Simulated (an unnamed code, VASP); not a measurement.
## Two plane-wave programs on Ta2C

```
Ta C
1.0
     3.26761    0.00000    0.00000
    -1.63380    2.82983    0.00000
     0.00000    0.00000    4.41577
Ta C
2 1
Direct
  0.33333 0.66667 0.25288
  0.66667 0.33333 0.74712
  0.00000 0.00000 0.00000
```

Alike in both runs: task single point; functional PBEsol; k mesh 18 × 18 × 12; occupations gaussian, width 0.15 eV; no spin polarisation.

|  | VASP | unnamed code |
| --- | --- | --- |
| version | VASP 6.6.1 | unnamed code |
| potentials or method | VASP PAW PBE potentials, release 64 (Ta_pv, C) | scalar-relativistic, plane waves, PAW |
| plane-wave cutoff (eV) | 520 | 420 |
| valence electrons in the cell | 26 | 30 |

```tsv
	VASP	unnamed code	unnamed code less VASP
gap on the k mesh at the Fermi level (eV)	none	none	-
pressure (GPa)	3.5	3.0	-0.51
traceless stress, the component that is largest in VASP (GPa)	33.94	34.07	+0.134
rms of the force components (eV/Å)	0.112	0.134	+0.0220
```

VASP's potentials were made for PBE, not for PBEsol. Atom by atom the forces differ by 0.022 eV/Å (rms over components). A gap of «none» marks a metal or a gap that the smearing closes. VASP's potentials hold 26 valence electrons a cell and the unnamed code's 30, so a difference there can come from the potentials and not from the codes.

Neither program's run includes spin-orbit coupling.

How long it took:

|  | VASP | unnamed code |
| --- | --- | --- |
| wall time | not given | 8.6 s |
| run on | 1 core | 1 thread |
| processor | Intel Xeon Platinum 8259CL (Skylake/Cascade Lake) | Intel Xeon Platinum 8488C (Sapphire Rapids) |
| launch command | `mpirun -np 1 vasp_std > vasp.out` | `dft run input.yaml --threads 1 --pin off --max-ram 2560MiB --backend cpu --events-out ev --progress --plain --runs-dir out` |

Each time is that of a single run on a host shared with other jobs, which can slow it. A time includes anything else that the run computed. The unnamed code was a development build. These times show the scale of the cost.
